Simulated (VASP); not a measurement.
AgAu, 6 atoms in the cell. The cell holds a slab with vacuum, 6 atoms: a = 2.915 Å, b = 2.915 Å, c = 26.827 Å, α = 90.00°, β = 90.00°, γ = 120.00°. 

* Program: VASP 6.6.1
* Task: single point
* Functional: PBE
* Potentials or basis: VASP PAW PBE potentials, release 64 (Au, Ag)
* Cutoff: 400 eV
* k mesh: 8 × 8 × 1
* Occupations: fermi-dirac, width 0.05 eV
* Spin: no spin polarisation
* Dipole correction: no
* Further INCAR settings: ALGO = Normal; EDIFF = 1e-06; NBANDS = 42; NELMDL = -8

Potentials or basis: VASP PAW PBE potentials, release 64 (Au, Ag).

Launch:

```bash
$ cat potpaw_PBE.64/Au/POTCAR potpaw_PBE.64/Ag/POTCAR > POTCAR
$ mpirun -np 1 vasp_std > vasp.out
```

Hardware: 1 thread of Intel(R) Xeon(R) Processor (Emerald Rapids), with other jobs on the host.

Task: Estimate the wall time of this run.

Result: It took 110 s on 1 thread of Intel(R) Xeon(R) Processor (Emerald Rapids), with other jobs on the host, peak memory 0.27 GiB. Counts: scf iterations 29, k points 10.
